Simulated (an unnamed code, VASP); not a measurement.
# One calculation of Ba2Ir, two programs

```xyz
3
Lattice="5.3773 0.0000 0.0000 -2.6887 4.6569 0.0000 0.0000 0.0000 3.3680" Properties=species:S:1:pos:R:3 pbc="T T T"
Ba    0.0000    3.1046    1.6840
Ba    2.6887    1.5523    1.6840
Ir    0.0000    0.0000    0.0000
```

Alike in both runs: functional PBE; k mesh 6 × 6 × 4; occupations gaussian, width 0.1 eV; no spin polarisation.

The unnamed code relaxed the structure, and its values are those at the end. VASP's run is a single point on that final structure, the one shown.

|  | VASP | unnamed code |
| --- | --- | --- |
| version | VASP 6.6.1 | unnamed code |
| potentials or method | VASP PAW PBE potentials, release 64 (Ba_sv, Ir) | scalar-relativistic, plane waves, PAW |
| plane-wave cutoff (eV) | 520 | 420 |
| valence electrons in the cell | 29 | 37 |

The unnamed code gave:

| Item | Value |
| --- | --- |
| gap on the k mesh at the Fermi level (eV) | none |
| pressure (GPa) | 0.2 |

Task: Estimate VASP's values.

Result: gap on the k mesh at the Fermi level (eV): none; pressure (GPa): 2.4.

A gap of «none» marks a metal or a gap that the smearing closes. VASP's potentials hold 29 valence electrons a cell and the unnamed code's 37, so a difference there can come from the potentials and not from the codes.

The k mesh is coarse, so the values compare programs but aren't converged. Spin-orbit coupling is off throughout.

Run times:

|  | unnamed code | VASP |
| --- | --- | --- |
| wall time | 39 s | not given |
| run on | 1 thread | 1 core |
| processor | Arm Neoverse V2 | virtual AMD Turin |
| launch command | `dft run input.yaml --threads 1 --pin off --max-ram 2560MiB --backend cpu --events-out ev --progress --plain --runs-dir out` | `mpirun -np 1 vasp_std > vasp.out` |

Each run was timed once on a shared host, so it is rough. The unnamed code's time covers its whole relaxation, of 12 steps. The unnamed code was a development build.
